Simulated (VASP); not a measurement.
Here is a VASP 6.6.1 calculation.

INCAR

```
SYSTEM = Nd4O
PREC = Accurate ; ENCUT = 600
EDIFF = 1E-6 ; ISMEAR = 0
SIGMA = 0.2 ; LREAL = .FALSE.
LASPH = .TRUE. ; NELM = 200
ALGO = Normal ; ISIF = 2
LWAVE = .FALSE. ; LCHARG = .FALSE.
GGA = PE ; NBANDS = 61
GGA_COMPAT = .FALSE. ; LMAXMIX = 6
```

Contents of KPOINTS:

```
Automatic mesh
0
G
  4 4 2
  0 0 0
```

File POSCAR:

```
Nd4O
1.0
   -0.0008896006      5.4454972831      0.0001760897
   -0.0003700870      0.0001769918      5.4429164901
   10.8854400569     -0.0018990828     -0.0007365460
Nd O
8 2
Direct
    0.2425352561      0.2421023611      0.1212769216
    0.2420050764      0.2425063630      0.6210176921
    0.7575023329      0.2421880794      0.3787428539
    0.7579680624      0.2424443773      0.8789773148
    0.2419850653      0.7575648730      0.3789849992
    0.2424545604      0.7578285709      0.8787436681
    0.7580764460      0.7575288292      0.1209952929
    0.7575077688      0.7579069779      0.6212528788
   -0.0004305353     -0.0000366787      0.5000118418
    0.0003959670     -0.0000337530     -0.0000034632
```

Potentials or basis: VASP PAW PBE potentials, release 64 (Nd_3, O), 4f in core.

Command:

```console
$ cat potpaw_PBE.64/Nd_3/POTCAR potpaw_PBE.64/O/POTCAR > POTCAR
$ mpirun -np 1 vasp_std > vasp.out
```

Problem. Predict the pressure.

Solution. 0.2 GPa.

Problem. What does it give for the largest force?

Solution. 0.038 eV/Å.

Problem. What does it give for the band gap on the k mesh?

Solution. Zero (bands 50 and 51 overlap by 1.24 eV).

Forces on the atoms (eV/Å):
```
Nd   0.019  0.020  0.022
Nd   0.023  0.022  0.018
Nd  -0.019 -0.021  0.020
Nd  -0.022 -0.022  0.019
Nd  -0.022  0.022 -0.019
Nd  -0.020  0.021 -0.021
Nd   0.023 -0.023 -0.019
Nd   0.019 -0.020 -0.022
O   -0.001  0.002  0.001
O    0.000 -0.001  0.000
```

Caveat: spin-orbit coupling is left out, which moves the levels of the heavy elements; the 4f electrons are frozen in the core, so they carry no moment and show no levels; the run has no spin polarisation. Spin polarisation is off, so any magnetic state and its effect on volume and gap are missing.

Run time: the PBE single point behind this (10 atoms in its input) took 15 min (wall time) on one MPI rank of AMD EPYC 7R43 (Zen 3). The host was shared with other jobs.
